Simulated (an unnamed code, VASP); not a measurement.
## BaS: VASP beside the unnamed code

```xyz
2
Lattice="0.0000 3.2613 3.2613 3.2613 0.0000 3.2613 3.2613 3.2613 0.0000" Properties=species:S:1:pos:R:3 pbc="T T T"
Ba    0.0000    0.0000    0.0000
S     3.2613    3.2613    3.2613
```

Change from the starting cell: hydrostatic strain +1.5%.

Alike in both runs: task single point; functional HSE06; k mesh 6 × 6 × 6; no spin polarisation.

|  | VASP | unnamed code |
| --- | --- | --- |
| version | VASP 6.6.1 | unnamed code |
| potentials or method | VASP PAW PBE potentials, release 64 (Ba_sv, S) | plane waves, PAW |
| plane-wave cutoff (eV) | 520 | 420 |
| occupations | gaussian, width 0.01 eV | fixed |
| valence electrons in the cell | 16 | 16 |

```tsv
	VASP	unnamed code	unnamed code less VASP
gap on the k mesh at the Fermi level (eV)	3.11	3.19	+0.081
pressure (GPa)	-1.7	-2.1	-0.42
```

The unnamed code's warnings: stress exchange threshold loose, stress scf threshold loose.

Neither program's run includes spin-orbit coupling.
